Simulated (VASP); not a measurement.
A run of VASP 6.6.1 is set up as follows.

INCAR

```
ALGO = Normal
EDIFF = 1E-6
ENCUT = 520
GGA = PE
ISIF = 2
ISMEAR = -1
ISYM = 0
LASPH = T
LCHARG = T
LELF = T
LREAL = Auto
LVHAR = T
LWAVE = F
NBANDS = 119
NELM = 100
PREC = Accurate
SIGMA = 0.112
```

KPOINTS

```
Automatic mesh
0
Gamma
  1 1 1
  0.25 0.25 0.25
```

POSCAR

```
Co14NiW5
1.0
    6.4067140000     -0.0639040000     -0.2633820000
   -0.0639040000      6.1558140000      0.0545630000
   -0.2633820000      0.0545630000      6.6380590000
Co W Ni
14 5 1
Direct
    0.7987406377      0.9262766068      0.4894565529
    0.4753239746      0.2433653983      0.6028989849
    0.2271714094      0.5115803184      0.8452408307
    0.2954829144      0.3985603374      0.2050516926
    0.4347136221      0.5945252262      0.5040637125
    0.5441661580      0.0903028218      0.1873067682
    0.2672635042      0.8195283704      0.1383719955
    0.8676529859      0.1934530998      0.7808624174
    0.9548102459      0.5308734675      0.1080378742
    0.6119377479      0.3640621718      0.9590978423
    0.2884123224      0.9542720439      0.4833035785
    0.6634145417      0.6876845129      0.2330130417
    0.7770945682      0.5660233770      0.7223177420
    0.2780031354      0.1298385157      0.9237168038
    0.0438487464      0.6240143228      0.4329125241
    0.0831364336      0.8544274967      0.7656104763
    0.6066711845      0.9086359202      0.8246246935
    0.9215357357      0.0029133309      0.1300496071
    0.6941531435      0.3556187298      0.3801368470
    0.0752308633      0.2366308555      0.5104561689
```

Potentials or basis: VASP PAW PBE potentials, release 64 (Co, W_sv, Ni).

Command:

```bash
$ cat potpaw_PBE.64/Co/POTCAR potpaw_PBE.64/W_sv/POTCAR potpaw_PBE.64/Ni/POTCAR > POTCAR
$ mpirun -np 1 vasp_std > vasp.out
```

Task: Predict the largest force.

Result: 2.781 eV/Å.

Task: Estimate the pressure.

Result: -6.8 GPa.

Stress tensor (GPa, compression positive):
```
-11.40   0.45  -1.33
  0.45  -1.10   2.04
 -1.33   2.04  -7.86
```

Caveat: the k points lie up to 1.02 Å⁻¹ apart, too coarse for converged energies, forces and pressures; the atoms stand as in a frame of molecular dynamics; spin-orbit coupling is left out, which moves the levels of the heavy elements; the run has no spin polarisation. Spin polarisation is off, so any magnetic state and its effect on volume and gap are missing.

Timing: the PBE single point behind this (20 atoms in its input) needed 3.3 min on one MPI rank of Intel Xeon Platinum 8488C (Sapphire Rapids). The host was shared with other jobs.
